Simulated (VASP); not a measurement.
# AgI in VASP: further runs

The runs below take AgI through single point, with r2SCAN, PBE.

Program: VASP 6.6.1. These are calculated values, not measurements. Logs are shortened: lines on timing, memory, paths and dates and some standing lists are left out, and cuts for length are marked.

## 1. The cell of the first run

It takes space group P6_3mc (No. 186, hexagonal). The conventional cell has a = 4.651 Å, b = 4.651 Å, c = 7.599 Å, α = 90.00°, β = 90.00°, γ = 120.00°. Ag (site symmetry 3m) has 4 I at 2.85 Å within 3.8 Å. Within 3.8 Å of I (site symmetry 3m) lie 4 Ag at 2.85 Å.

## 2. Single point, r2SCAN

POSCAR

```
AgI
1.0
    4.6508717568      0.0000000000      0.0000000000
   -2.3254358784      4.0277730911      0.0000000000
    0.0000000000      0.0000000000      7.5992967090
Ag I
2 2
Direct
    0.3333333333      0.6666666667      0.0000048562
    0.6666666667      0.3333333333      0.5000048562
    0.3333333333      0.6666666667      0.3749951438
    0.6666666667      0.3333333333      0.8749951438
```

INCAR.step1

```
PREC = Accurate
ENCUT = 550
ISMEAR = 0
SIGMA = 0.01
LREAL = F
LASPH = T
NELM = 120
NBANDS = 26
GGA = PE
ALGO = Normal
EDIFF = 1E-5
LWAVE = T
LCHARG = F
GGA_COMPAT = F
```

INCAR.step2

```
PREC = Accurate
ENCUT = 550
EDIFF = 1E-6
ISMEAR = 0
SIGMA = 0.01
LREAL = F
LASPH = T
NELM = 120
ALGO = Normal
ISIF = 2
LWAVE = F
LCHARG = F
METAGGA = R2SCAN
LMIXTAU = T
NBANDS = 26
ISTART = 1
GGA_COMPAT = F
```

KPOINTS

```
regular mesh
0
Gamma
  6 6 4
```

Potentials or basis: VASP PAW PBE potentials, release 64 (Ag, I).

Started as:

```sh
> cat potpaw_PBE.64/Ag/POTCAR potpaw_PBE.64/I/POTCAR > POTCAR
> cp INCAR.step1 INCAR
> mpirun -np 1 vasp_std > vasp.out
> cp INCAR.step2 INCAR
> mpirun -np 1 vasp_std > vasp.out
```

OUTCAR:

```text
PREC = Accurate
   ENCUT = 550
   EDIFF = 1E-6
   ISMEAR = 0
   LREAL = F
   LASPH = T
   NELM = 120
   ISIF = 2
   METAGGA = R2SCAN
   ISTART = 1

 ion  position               nearest neighbor table
   1  0.333  0.667  0.000-   4 2.85   4 2.85   4 2.85   3 2.85
   2  0.667  0.333  0.500-   3 2.85   3 2.85   3 2.85   4 2.85
   3  0.333  0.667  0.375-   2 2.85   2 2.85   2 2.85   1 2.85
   4  0.667  0.333  0.875-   1 2.85   1 2.85   1 2.85   2 2.85

  LATTYP: Found a hexagonal cell.
 ALAT       =     4.6508717568
 C/A-ratio  =     1.6339510325

  Lattice vectors:

 A1 = (   4.6508717568,   0.0000000000,   0.0000000000)
 A2 = (  -2.3254358784,   4.0277730911,   0.0000000000)
 A3 = (   0.0000000000,   0.0000000000,   7.5992967090)

Analysis of symmetry for initial positions (statically):
=====================================================================
 Subroutine PRICEL returns:
 Original cell was already a primitive cell.

 Routine SETGRP: Setting up the symmetry group for a
 hexagonal supercell.

 Subroutine GETGRP returns: Found 12 space group operations
 (whereof  6 operations were pure point group operations)
 out of a pool of 24 trial point group operations.

The static configuration has the point symmetry C_3v.
 The point group associated with its full space group is C_6v.

Analysis of symmetry for dynamics (positions and initial velocities):
=====================================================================
 Subroutine PRICEL returns:
 Original cell was already a primitive cell.

 Routine SETGRP: Setting up the symmetry group for a
 hexagonal supercell.

 Subroutine GETGRP returns: Found 12 space group operations
 (whereof  6 operations were pure point group operations)
 out of a pool of 24 trial point group operations.

The dynamic configuration has the point symmetry C_3v.
 The point group associated with its full space group is C_6v.

 Subroutine INISYM returns: Found 12 space group operations
 (whereof  6 operations are pure point group operations),
 and found     1 'primitive' translations

----------------------------------------------------------------------------------------

[... 87 lines left out ...]
   LNONCOLLINEAR =      F non collinear calculations
   LSORBIT =      F    spin-orbit coupling
   LASPH  =      T    aspherical Exc in radial PAW
   ENCUT  =  550.0 eV  40.42 Ry    6.36 a.u.   8.89  8.89 14.53*2*pi/ulx,y,z
   NELM   =    120;   NELMIN=  2; NELMDL=  0     # of ELM steps
   EDIFF  = 0.1E-05   stopping-criterion for ELM
   LREAL  =      F    real-space projection
   EDIFFG = 0.1E-04   stopping-criterion for IOM
   NSW    =      0    number of steps for IOM
   IBRION =     -1    ionic relax: 0-MD 1-quasi-New 2-CG
   NFREE  =      0    steps in history (QN), initial steepest desc. (CG)
   ISIF   =      2    stress and relaxation
   ISYM   =      2    0-nonsym 1-usesym 2-fastsym
   POTIM  = 0.5000    time-step for ionic-motion
   TEBEG  =    0.0;   TEEND  =   0.0 temperature during run
   PSTRESS=    0.0 pullay stress
   NELECT =      36.0000    total number of electrons
   NUPDOWN=      -1.0000    fix difference up-down
   EMIN   =  10.00;   EMAX   =-10.00  energy-range for DOS
   EFERMI =   0.00;   METHOD = LEGACY
   ISMEAR =     0;   SIGMA  =   0.01  broadening in eV -4-tet -1-fermi 0-gaus
   EFERMI_NEDOS =   21; number of points for ismear=-14 and -15
   IALGO  =     38    algorithm
   IMIX   =      4    mixing-type and parameters
     AMIX     =   0.40;   BMIX     =  1.00
     AMIX_MAG =   1.60;   BMIX_MAG =  1.00
  volume/ion in A,a.u.               =      35.59       240.16
  Fermi-wavevector in a.u.,A,eV,Ry     =   1.035265  1.956367 14.582357  1.071773
  Thomas-Fermi vector in A             =   2.169600
   LORBIT       =      0    0 simple, 1 ext, 2 COOP (PROOUT), +10 PAW based schemes
   METAGGA = R2SCAN    functional components
   LHFCALC =     F    Hartree Fock is set to
   AEXX    =    0.0000 exact exchange contribution
   IVDW    =     0    specifies the selected vdW correction
   LEPSILON=     F    determine dielectric tensor
   LRPA    =     F    only Hartree local field effects (RPA)
 non-spin polarized calculation
 Gauss-broadening in eV      SIGMA  =   0.01
  energy-cutoff  :      550.00
  volume of cell :      142.36
 maximum number of plane-waves:      4194
 NGX is ok and might be reduce to    36
   NGX = 17   NGY = 17   NGZ = 29

 number of electron      35.9999995 magnetization

 Free energy of the ion-electron system (eV)
  ---------------------------------------------------
  ext. energy  EPLUGINS =         0.00000000
  ---------------------------------------------------
  free energy    TOTEN  =       -93.05241952 eV

  energy without entropy =      -93.05241952  energy(sigma->0) =      -93.05241952

 E-fermi :   2.5507     XC(G=0):  -8.7514

 val. band max:        2.4502805507   @ k =   0.0000   0.0000   0.0000
 cond. band min:       4.2794461497   @ k =   0.0000   0.0000   0.0000
 fundamental gap:      1.8291655990
 Fermi energy:         2.5507107422

 k-point     1 :       0.0000    0.0000    0.0000
  band No.  band energies     occupation
      1     -10.5443      2.00000
      2     -10.2701      2.00000
      3      -1.6316      2.00000
      4      -1.6307      2.00000
      5      -1.6307      2.00000
      6      -1.5289      2.00000
[... 598 lines left out ...]
     25      11.0337      0.00000
     26      11.0337      0.00000

------------------------ aborting loop because EDIFF is reached ----------------------------------------

  FORCE on cell =-STRESS in cart. coord.  units (eV):
  Direction    XX          YY          ZZ          XY          YZ          ZX
  --------------------------------------------------------------------------------------
  -------------------------------------------------------------------------------------
  Total       -0.1055411     -0.1055411     -0.1063269     -0.0000000     -0.0000000      0.0000000
  in kB       -1.1878442     -1.1878442     -1.1966880     -0.0000000     -0.0000000      0.0000000
  external PRESSURE =      -1.1907921 kB  Pullay stress =       0.0000000 kB

 VOLUME and BASIS-vectors are now :
 -----------------------------------------------------------------------------
  energy-cutoff  :      550.00
  volume of cell :      142.36
      direct lattice vectors                 reciprocal lattice vectors
     4.650871757  0.000000000  0.000000000     0.215013454  0.124138075  0.000000000
    -2.325435878  4.027773091  0.000000000     0.000000000  0.248276151  0.000000000
     0.000000000  0.000000000  7.599296709     0.000000000  0.000000000  0.131591125

 POSITION                                       TOTAL-FORCE (eV/Angst)
 -----------------------------------------------------------------------------------
     -0.00000      2.68518      0.00004        -0.000000      0.000000     -0.000762
      2.32544      1.34259      3.79969         0.000000     -0.000000     -0.000762
     -0.00000      2.68518      2.84970         0.000000     -0.000000      0.000762
      2.32544      1.34259      6.64935        -0.000000      0.000000      0.000762
 -----------------------------------------------------------------------------------
    total drift:                               -0.000000      0.000000      0.000797

  FREE ENERGIE OF THE ION-ELECTRON SYSTEM (eV)
  ---------------------------------------------------
  free  energy   TOTEN  =       -93.0524195171 eV

  energy  without entropy=      -93.0524195171  energy(sigma->0) =      -93.05241952
```

OUTCAR.step1:

```text
PREC = Accurate
   ENCUT = 550
   ISMEAR = 0
   LREAL = F
[... 835 lines left out ...]
     -0.00000      2.68518      0.00004        -0.000000     -0.000000     -0.000428
      2.32544      1.34259      3.79969         0.000000      0.000000     -0.000428
     -0.00000      2.68518      2.84970         0.000000      0.000000      0.000428
      2.32544      1.34259      6.64935        -0.000000      0.000000      0.000428
 -----------------------------------------------------------------------------------
    total drift:                               -0.000000      0.000000      0.000401

  FREE ENERGIE OF THE ION-ELECTRON SYSTEM (eV)
  ---------------------------------------------------
  free  energy   TOTEN  =        -9.5740794541 eV

  energy  without entropy=       -9.5740794541  energy(sigma->0) =       -9.57407945
```

Run time: 2.3 min. Hardware: 1 thread of Intel Xeon 6975P-C (Granite Rapids), shared host; peak memory 0.33 GiB.

Results:

```yaml
Free_energy: -93.0524 eV
Pressure: -0.1 GPa
Band_gap_on_the_k_mesh: 1.83 eV
```

Levels at points of the mesh, in eV from the valence-band top:
```csv
k point,band 14,band 15,band 16,band 17,band 18,band 19,band 20,band 21,band 22,band 23
"(0.00, 0.00, 0.00)",-0.68,-0.68,-0.06,0.00,0.00,1.83,3.10,6.29,6.29,6.45
"(0.50, 0.00, 0.00)",-2.49,-2.08,-1.70,-0.97,-0.68,3.76,3.98,5.14,6.26,6.72
"(0.00, 0.00, 0.50)",-1.58,-0.35,-0.35,-0.35,-0.35,3.10,3.10,6.03,6.03,6.57
"(0.50, 0.00, 0.50)",-2.67,-1.18,-1.18,-1.17,-1.17,3.68,3.68,5.28,5.28,7.68
```

Caveat: the PAW data sets were made with another functional, which shifts forces and pressure a little; spin-orbit coupling is left out, which moves the levels of the heavy elements.

## 3. Single point, r2SCAN (uniaxial z strain +0.5%)

POSCAR

```
AgI
1.0
    4.6508717568      0.0000000000      0.0000000000
   -2.3254358784      4.0277730911      0.0000000000
    0.0000000000      0.0000000000      7.6372931925
Ag I
2 2
Direct
    0.3333333333      0.6666666667      0.0006839999
    0.6666666667      0.3333333333      0.5006839999
    0.3333333333      0.6666666667      0.3743160001
    0.6666666667      0.3333333333      0.8743160001
```

INCAR.step1

```
  PREC = Accurate
  ENCUT = 550
  ISMEAR = 0
  SIGMA = 0.01
  LREAL = F
  LASPH = T
  NELM = 120
  NBANDS = 26
  GGA = PE
  ALGO = Normal
  EDIFF = 1E-5
  LWAVE = T
  LCHARG = F
  GGA_COMPAT = F
```

INCAR.step2

```
  PREC = Accurate
  ENCUT = 550
  EDIFF = 1E-6
  ISMEAR = 0
  SIGMA = 0.01
  LREAL = F
  LASPH = T
  NELM = 120
  ALGO = Normal
  ISIF = 2
  LWAVE = F
  LCHARG = T
  METAGGA = R2SCAN
  LMIXTAU = T
  LELF = T
  LVHAR = T
  NBANDS = 26
  ISTART = 1
  GGA_COMPAT = F
```

KPOINTS

```
Automatic mesh
0
Gamma
  6 6 4
```

Potentials or basis: VASP PAW PBE potentials, release 64 (Ag, I).

Started as:

```sh
> cat potpaw_PBE.64/Ag/POTCAR potpaw_PBE.64/I/POTCAR > POTCAR
> cp INCAR.step1 INCAR
> mpirun -np 1 vasp_std > vasp.out
> cp INCAR.step2 INCAR
> mpirun -np 1 vasp_std > vasp.out
```

OUTCAR:

```text
PREC = Accurate
   ENCUT = 550
   EDIFF = 1E-6
   ISMEAR = 0
   LREAL = F
   LASPH = T
   NELM = 120
   ISIF = 2
   METAGGA = R2SCAN
   ISTART = 1

 ion  position               nearest neighbor table
   1  0.333  0.667  0.001-   4 2.85   4 2.85   4 2.85   3 2.85
   2  0.667  0.333  0.501-   3 2.85   3 2.85   3 2.85   4 2.85
   3  0.333  0.667  0.374-   2 2.85   2 2.85   2 2.85   1 2.85
   4  0.667  0.333  0.874-   1 2.85   1 2.85   1 2.85   2 2.85

  LATTYP: Found a hexagonal cell.
 ALAT       =     4.6508717568
 C/A-ratio  =     1.6421207876

  Lattice vectors:

 A1 = (   4.6508717568,   0.0000000000,   0.0000000000)
 A2 = (  -2.3254358784,   4.0277730911,   0.0000000000)
 A3 = (   0.0000000000,   0.0000000000,   7.6372931925)

Analysis of symmetry for initial positions (statically):
=====================================================================
 Subroutine PRICEL returns:
 Original cell was already a primitive cell.

 Routine SETGRP: Setting up the symmetry group for a
 hexagonal supercell.
[... 166 lines left out ...]
  free energy    TOTEN  =       -93.05162608 eV

  energy without entropy =      -93.05162608  energy(sigma->0) =      -93.05162608

 E-fermi :   2.5039     XC(G=0):  -8.7278

 val. band max:        2.3974353669   @ k =   0.0000   0.0000   0.0000
 cond. band min:       4.2228058059   @ k =   0.0000   0.0000   0.0000
 fundamental gap:      1.8253704390
 Fermi energy:         2.5039065009

 k-point     1 :       0.0000    0.0000    0.0000
  band No.  band energies     occupation
      1     -10.5707      2.00000
      2     -10.3033      2.00000
      3      -1.6660      2.00000
      4      -1.6511      2.00000
      5      -1.6511      2.00000
      6      -1.5593      2.00000
[... 598 lines left out ...]
     25      10.9809      0.00000
     26      10.9809      0.00000

------------------------ aborting loop because EDIFF is reached ----------------------------------------

  FORCE on cell =-STRESS in cart. coord.  units (eV):
  Direction    XX          YY          ZZ          XY          YZ          ZX
  --------------------------------------------------------------------------------------
  -------------------------------------------------------------------------------------
  Total       -0.2093711     -0.2093711     -0.2858784      0.0000000     -0.0000000     -0.0000000
  in kB       -2.3447061     -2.3447061     -3.2014968      0.0000000     -0.0000000     -0.0000000
  external PRESSURE =      -2.6303030 kB  Pullay stress =       0.0000000 kB

 VOLUME and BASIS-vectors are now :
 -----------------------------------------------------------------------------
  energy-cutoff  :      550.00
  volume of cell :      143.07
      direct lattice vectors                 reciprocal lattice vectors
     4.650871757  0.000000000  0.000000000     0.215013454  0.124138075  0.000000000
    -2.325435878  4.027773091  0.000000000     0.000000000  0.248276151  0.000000000
     0.000000000  0.000000000  7.637293192     0.000000000  0.000000000  0.130936442

 POSITION                                       TOTAL-FORCE (eV/Angst)
 -----------------------------------------------------------------------------------
     -0.00000      2.68518      0.00522        -0.000000      0.000000     -0.000153
      2.32544      1.34259      3.82387         0.000000      0.000000     -0.000153
     -0.00000      2.68518      2.85876         0.000000     -0.000000      0.000153
      2.32544      1.34259      6.67741        -0.000000      0.000000      0.000153
 -----------------------------------------------------------------------------------
    total drift:                               -0.000000      0.000000     -0.001044

  FREE ENERGIE OF THE ION-ELECTRON SYSTEM (eV)
  ---------------------------------------------------
  free  energy   TOTEN  =       -93.0516260753 eV

  energy  without entropy=      -93.0516260753  energy(sigma->0) =      -93.05162608
```

OUTCAR.step1:

```text
PREC = Accurate
   ENCUT = 550
   ISMEAR = 0
   LREAL = F
[... 835 lines left out ...]
     -0.00000      2.68518      0.00522         0.000000     -0.000000     -0.000630
      2.32544      1.34259      3.82387         0.000000      0.000000     -0.000630
     -0.00000      2.68518      2.85876        -0.000000      0.000000      0.000630
      2.32544      1.34259      6.67741         0.000000     -0.000000      0.000630
 -----------------------------------------------------------------------------------
    total drift:                               -0.000000      0.000000     -0.000953

  FREE ENERGIE OF THE ION-ELECTRON SYSTEM (eV)
  ---------------------------------------------------
  free  energy   TOTEN  =        -9.5763661439 eV

  energy  without entropy=       -9.5763661439  energy(sigma->0) =       -9.57636614
```

It took 2.3 min on 1 thread of Intel Xeon 6975P-C (Granite Rapids), shared host; peak memory 0.33 GiB.

What came out:

| Item | Value |
| --- | --- |
| Free energy | -93.0516 eV |
| Pressure | -0.3 GPa |
| Band gap on the k mesh | 1.83 eV |

Stress tensor (GPa, compression positive):
```
-0.23  0.00  0.00
 0.00 -0.23  0.00
 0.00  0.00 -0.32
```

Caveat: the cell differs from its parent crystal (uniaxial z strain +0.5%); the PAW data sets were made with another functional, which shifts forces and pressure a little; spin-orbit coupling is left out, which moves the levels of the heavy elements.

## 4. Single point, r2SCAN (epitaxial xy strain +0.5%)

POSCAR

```
AgI
1.0
    4.6741261156      0.0000000000      0.0000000000
   -2.3370630578      4.0479119566      0.0000000000
    0.0000000000      0.0000000000      7.5520425119
Ag I
2 2
Direct
    0.3333333333      0.6666666667     -0.0015743733
    0.6666666667      0.3333333333      0.4984256267
    0.3333333333      0.6666666667      0.3765743733
    0.6666666667      0.3333333333      0.8765743733
```

INCAR.step1

```
SYSTEM = AgI
  ALGO = Normal
  EDIFF = 1E-5
  ENCUT = 550
  GGA = PE
  GGA_COMPAT = .False.
  ISMEAR = 0
  LASPH = .True.
  LCHARG = .False.
  LREAL = .False.
  LWAVE = .True.
  NBANDS = 26
  NELM = 120
  PREC = Accurate
  SIGMA = 0.01
```

INCAR.step2

```
SYSTEM = AgI
  ALGO = Normal
  EDIFF = 1E-6
  ENCUT = 550
  GGA_COMPAT = .False.
  ISIF = 2
  ISMEAR = 0
  ISTART = 1
  LASPH = .True.
  LCHARG = .True.
  LELF = .True.
  LMIXTAU = .True.
  LREAL = .False.
  LVHAR = .True.
  LWAVE = .False.
  METAGGA = R2SCAN
  NBANDS = 26
  NELM = 120
  PREC = Accurate
  SIGMA = 0.01
```

KPOINTS

```
k-points
0
Gamma
  6 6 4
  0 0 0
```

Started as:

```sh
> cat potpaw_PBE.64/Ag/POTCAR potpaw_PBE.64/I/POTCAR > POTCAR
> cp INCAR.step1 INCAR
> mpirun -np 1 vasp_std > vasp.out
> cp INCAR.step2 INCAR
> mpirun -np 1 vasp_std > vasp.out
```

It took 2.3 min on 1 thread of Intel Xeon 6975P-C (Granite Rapids), shared host; peak memory 0.33 GiB.

The run converged. Its results:

| Item | Value |
| --- | --- |
| Free energy | -93.0514 eV |
| Pressure | -0.2 GPa |
| Band gap on the k mesh | 1.84 eV |

Stress tensor (GPa, compression positive):
```
-0.28  0.00  0.00
 0.00 -0.28  0.00
 0.00  0.00 -0.10
```

Levels at points of the mesh, in eV from the valence-band top:
```csv
k point,band 14,band 15,band 16,band 17,band 18,band 19,band 20,band 21,band 22,band 23
"(0.00, 0.00, 0.00)",-0.67,-0.67,-0.06,0.00,0.00,1.84,3.04,6.26,6.26,6.55
"(0.50, 0.00, 0.00)",-2.49,-2.06,-1.70,-0.94,-0.69,3.78,3.95,5.18,6.31,6.75
"(0.00, 0.00, 0.50)",-1.55,-0.34,-0.34,-0.34,-0.34,3.08,3.08,6.05,6.05,6.53
"(0.50, 0.00, 0.50)",-2.66,-1.19,-1.19,-1.13,-1.13,3.71,3.71,5.28,5.28,7.68
```

Caveat: the cell differs from its parent crystal (epitaxial xy strain +0.5%); the PAW data sets were made with another functional, which shifts forces and pressure a little; spin-orbit coupling is left out, which moves the levels of the heavy elements.

(Part 1 of 2 ends here.)
